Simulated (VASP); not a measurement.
# BeSe3 (Im-3m) in VASP: notebook

Runs on BeSe3. Level: PBE. Tasks: relaxation of cell and atoms, single point.

Program: VASP 6.6.1. These are calculated values, not measurements. Logs are shortened: lines on timing, memory, paths and dates and some standing lists are left out, and cuts for length are marked.

## (1) The cell of the first run

Symmetry: Im-3m, No. 229, cubic system. The conventional cell has a = 5.971 Å, b = 5.971 Å, c = 5.971 Å, α = 90.00°, β = 90.00°, γ = 90.00°. Be (site symmetry m-3m) has 6 Se at 2.99 Å within 3.9 Å. Se (site symmetry 4/mmm) has 2 Be at 2.99 Å and 4 Se at 2.99 Å within 3.9 Å.

The cell was generated, and may not be a known phase.

## (2) Relaxation of cell and atoms, PBE

INCAR

```
SYSTEM = BeSe3
PREC = Accurate
ENCUT = 600
EDIFF = 1E-7
ISMEAR = 0
SIGMA = 0.2
LREAL = .FALSE.
LASPH = .TRUE.
NELM = 120
ALGO = Normal
ISIF = 3
LWAVE = .FALSE.
LCHARG = .FALSE.
GGA = PE
IBRION = 2
NSW = 36
EDIFFG = -0.08
GGA_COMPAT = .FALSE.
NELMIN = 4
```

KPOINTS

```
regular mesh
0
G
  5 5 5
  0 0 0
```

POSCAR

```
BeSe3
1.0
   -2.9852522600      2.9852522600      2.9852522600
    2.9852522600     -2.9852522600      2.9852522600
    2.9852522600      2.9852522600     -2.9852522600
Be Se
1 3
Direct
    0.0000000000      0.0000000000      0.0000000000
    0.0000000000      0.5000000000      0.5000000000
    0.5000000000      0.0000000000      0.5000000000
    0.5000000000      0.5000000000      0.0000000000
```

Potentials or basis: VASP PAW PBE potentials, release 64 (Be, Se).

Started as:

```console
$ cat potpaw_PBE.64/Be/POTCAR potpaw_PBE.64/Se/POTCAR > POTCAR
$ mpirun -np 1 vasp_std > vasp.out
```

OUTCAR:

```text
SYSTEM = BeSe3
   PREC = Accurate
   ENCUT = 600
   EDIFF = 1E-7
   ISMEAR = 0
   LREAL = .FALSE.
   LASPH = .TRUE.
   NELM = 120
   ISIF = 3
   GGA = PE
   IBRION = 2
   NSW = 36
   EDIFFG = -0.08
   NELMIN = 4

 ion  position               nearest neighbor table
   1  0.000  0.000  0.000-
   2  0.000  0.500  0.500-
   3  0.500  0.000  0.500-
   4  0.500  0.500  0.000-

  LATTYP: Found a body centered cubic cell.
 ALAT       =     5.9705045200

  Lattice vectors:

 A1 = (  -2.9852522600,   2.9852522600,   2.9852522600)
 A2 = (   2.9852522600,  -2.9852522600,   2.9852522600)
 A3 = (   2.9852522600,   2.9852522600,  -2.9852522600)

Analysis of symmetry for initial positions (statically):
=====================================================================
 Subroutine PRICEL returns:
 Original cell was already a primitive cell.

 Routine SETGRP: Setting up the symmetry group for a
 body centered cubic supercell.

 Subroutine GETGRP returns: Found 48 space group operations
 (whereof 48 operations were pure point group operations)
 out of a pool of 48 trial point group operations.

The static configuration has the point symmetry O_h .

Analysis of symmetry for dynamics (positions and initial velocities):
=====================================================================
 Subroutine PRICEL returns:
 Original cell was already a primitive cell.

 Routine SETGRP: Setting up the symmetry group for a
 body centered cubic supercell.

 Subroutine GETGRP returns: Found 48 space group operations
 (whereof 48 operations were pure point group operations)
 out of a pool of 48 trial point group operations.

The dynamic configuration has the point symmetry O_h .

 Subroutine INISYM returns: Found 48 space group operations
 (whereof 48 operations are pure point group operations),
 and found     1 'primitive' translations

----------------------------------------------------------------------------------------

                                     Primitive cell

  volume of cell :     106.4151

  direct lattice vectors                    reciprocal lattice vectors
    -2.985252260  2.985252260  2.985252260     0.000000000  0.167490033  0.167490033
     2.985252260 -2.985252260  2.985252260     0.167490033  0.000000000  0.167490033
     2.985252260  2.985252260 -2.985252260     0.167490033  0.167490033  0.000000000

  length of vectors
     5.170608588  5.170608588  5.170608588     0.236866676  0.236866676  0.236866676
[... 84 lines left out ...]
   EFERMI =   0.00;   METHOD = LEGACY
   ISMEAR =     0;   SIGMA  =   0.20  broadening in eV -4-tet -1-fermi 0-gaus
   EFERMI_NEDOS =   21; number of points for ismear=-14 and -15
   IALGO  =     38    algorithm
   IMIX   =      4    mixing-type and parameters
     AMIX     =   0.40;   BMIX     =  1.00
     AMIX_MAG =   1.60;   BMIX_MAG =  1.00
  volume/ion in A,a.u.               =      26.60       179.53
  Fermi-wavevector in a.u.,A,eV,Ry     =   0.937743  1.772077 11.964444  0.879362
  Thomas-Fermi vector in A             =   2.064885
   LORBIT       =      0    0 simple, 1 ext, 2 COOP (PROOUT), +10 PAW based schemes
   GGA     = PE    functional components
   LHFCALC =     F    Hartree Fock is set to
   AEXX    =    0.0000 exact exchange contribution
   IVDW    =     0    specifies the selected vdW correction
   LEPSILON=     F    determine dielectric tensor
   LRPA    =     F    only Hartree local field effects (RPA)
 conjugate gradient relaxation of ions
 non-spin polarized calculation
 Gauss-broadening in eV      SIGMA  =   0.20
  energy-cutoff  :      600.00
  volume of cell :      106.42
 maximum number of plane-waves:      3575
 NGX is ok and might be reduce to    42

--------------------------------------- Ionic step        1  -------------------------------------------

 number of electron      19.9999999 magnetization

 Free energy of the ion-electron system (eV)
  ---------------------------------------------------
  ext. energy  EPLUGINS =         0.00000000
  ---------------------------------------------------
  free energy    TOTEN  =       -12.31953688 eV

  energy without entropy =      -12.24058219  energy(sigma->0) =      -12.28005954

------------------------ aborting loop because EDIFF is reached ----------------------------------------

  FORCE on cell =-STRESS in cart. coord.  units (eV):
  Direction    XX          YY          ZZ          XY          YZ          ZX
  --------------------------------------------------------------------------------------
  -------------------------------------------------------------------------------------
  Total       -7.7121293     -7.7121293     -7.7121293     -0.0000000     -0.0000000     -0.0000000
  in kB     -116.1132519   -116.1132519   -116.1132519     -0.0000000     -0.0000000     -0.0000000
  external PRESSURE =    -116.1132519 kB  Pullay stress =       0.0000000 kB
[... 25 lines left out ...]
--------------------------------------- Ionic step        2  -------------------------------------------

 number of electron      20.0000002 magnetization

 E-fermi :   4.5646     XC(G=0):  -9.8295

 val. band max:        4.5470112225   @ k =   0.4000   0.2000  -0.0000
 cond. band min:       4.5725458227   @ k =  -0.4000   0.4000   0.2000
 fundamental gap:      0.0255346001
 Fermi energy:         4.5645502972

 k-point     1 :       0.0000    0.0000    0.0000
  band No.  band energies     occupation
      1     -11.0985      2.00000
      2      -6.6997      2.00000
      3      -6.6997      2.00000
      4      -0.5652      2.00000
      5      -0.5652      2.00000
      6      -0.5652      2.00000
      7       1.4533      2.00000
      8       1.4533      2.00000
      9       1.4533      2.00000
     10       3.8602      2.00000
     11       7.9692      0.00000
     12       7.9692      0.00000
     13       7.9692      0.00000
     14       8.0080      0.00000
[... 188 lines left out ...]
--------------------------------------- Ionic step        3  -------------------------------------------

 number of electron      20.0000001 magnetization

 Free energy of the ion-electron system (eV)
  ---------------------------------------------------
  ext. energy  EPLUGINS =         0.00000000
  ---------------------------------------------------
  free energy    TOTEN  =       -13.76380645 eV

  energy without entropy =      -13.71210872  energy(sigma->0) =      -13.73795758

 E-fermi :   4.9260     XC(G=0):  -9.9615

 val. band max:        4.9130058037   @ k =   0.4000   0.2000  -0.0000
 cond. band min:       4.9292667217   @ k =  -0.4000   0.4000   0.2000
 fundamental gap:      0.0162609180
 Fermi energy:         4.9259888476

 k-point     1 :       0.0000    0.0000    0.0000
  band No.  band energies     occupation
      1     -11.0178      2.00000
      2      -6.3692      2.00000
      3      -6.3692      2.00000
      4      -0.4153      2.00000
      5      -0.4153      2.00000
      6      -0.4153      2.00000
      7       1.6700      2.00000
      8       1.6700      2.00000
      9       1.6700      2.00000
     10       4.2194      2.00000
     11       8.2035      0.00000
     12       8.4304      0.00000
     13       8.4304      0.00000
     14       8.4304      0.00000
[... 182 lines left out ...]
  FREE ENERGIE OF THE ION-ELECTRON SYSTEM (eV)
  ---------------------------------------------------
  free  energy   TOTEN  =       -13.7638064500 eV

  energy  without entropy=      -13.7121087163  energy(sigma->0) =      -13.73795758

 reached required accuracy - stopping structural energy minimisation
```

Wall time 98 s (1 thread of Intel Xeon 8481C, shared host); peak memory 0.27 GiB.

Results:

- Free energy: -13.7638 eV
- Relaxed volume: 19.24 Å³/atom
- Relaxed cell: a = 4.641 Å, b = 4.641 Å, c = 4.641 Å, α = 109.47°, β = 109.47°, γ = 109.47°
- Space group after relaxing (to 0.1 Å): Im-3m (No. 229)
- Energy gained by relaxing: 361.1 meV/atom
- Ionic steps: 3
- Pressure after relaxing: -0.1 GPa
- Band gap on the k mesh: zero (bands 10 and 11 overlap by 1.73 eV)

Step by step:
```csv
step,energy change (eV),largest force (eV/Å),pressure (GPa),volume (Å³)
1,0.0000,0.0000,-11.61,106.42
2,-1.4255,0.0000,-2.27,79.40
3,-1.4443,0.0000,-0.14,76.96
```

Final structure:
```xyz
4
Lattice="-2.6796 2.6796 2.6796 2.6796 -2.6796 2.6796 2.6796 2.6796 -2.6796" Properties=species:S:1:pos:R:3 pbc="T T T"
Be    0.0000    0.0000    0.0000
Se    2.6796    0.0000    0.0000
Se    0.0000    2.6796    0.0000
Se    0.0000    0.0000    2.6796
```

Levels at points of the mesh, in eV from the Fermi level:
```
           k point  band 8  band 9  band 10  band 11  band 12  band 13
(0.00, 0.00, 0.00)   -3.26   -3.26    -0.71     3.28     3.50     3.50
```

Caveat: the volume moved by over 15 % at a fixed basis, so the end points are rough.

## (3) Single point, PBE

This run uses another cell than the first one, of 19.06 Å³/atom.

INCAR

```
SYSTEM = BeSe3
PREC = Accurate ; ENCUT = 600
EDIFF = 1E-6 ; ISMEAR = 0
SIGMA = 0.2 ; LREAL = .FALSE.
LASPH = .TRUE. ; NELM = 120
ALGO = Normal ; ISIF = 2
LWAVE = .FALSE. ; LCHARG = .TRUE.
GGA = PE ; LELF = .TRUE.
LVHAR = .TRUE. ; NBANDS = 18
GGA_COMPAT = .FALSE.
```

KPOINTS is that of step 2.

POSCAR

```
BeSe3
1.0
   -2.6710359817      2.6710359817      2.6710359817
    2.6710359817     -2.6710359817      2.6710359817
    2.6710359817      2.6710359817     -2.6710359817
Be Se
1 3
Direct
    0.0000000000      0.0000000000      0.0000000000
    0.0000000000      0.5000000000      0.5000000000
    0.5000000000      0.0000000000      0.5000000000
    0.5000000000      0.5000000000      0.0000000000
```

Potentials or basis: VASP PAW PBE potentials, release 64 (Be, Se).

Started as:

```console
$ cat potpaw_PBE.64/Be/POTCAR potpaw_PBE.64/Se/POTCAR > POTCAR
$ mpirun -np 1 vasp_std > vasp.out
```

It took 31 s on 1 thread of Intel Xeon 8481C, shared host; peak memory 0.24 GiB.

It converged, with:

```yaml
Free_energy: -13.7616 eV
Pressure: 0.6 GPa
Band_gap_on_the_k_mesh: zero (bands 10 and 11 overlap by 1.76 eV)
```

Levels at points of the mesh, in eV from the Fermi level:
```csv
k point,band 6,band 7,band 8,band 9,band 10,band 11,band 12,band 13,band 14,band 15
"(0.00, 0.00, 0.00)",-5.41,-3.30,-3.30,-3.30,-0.71,3.22,3.22,3.22,3.53,3.53
```
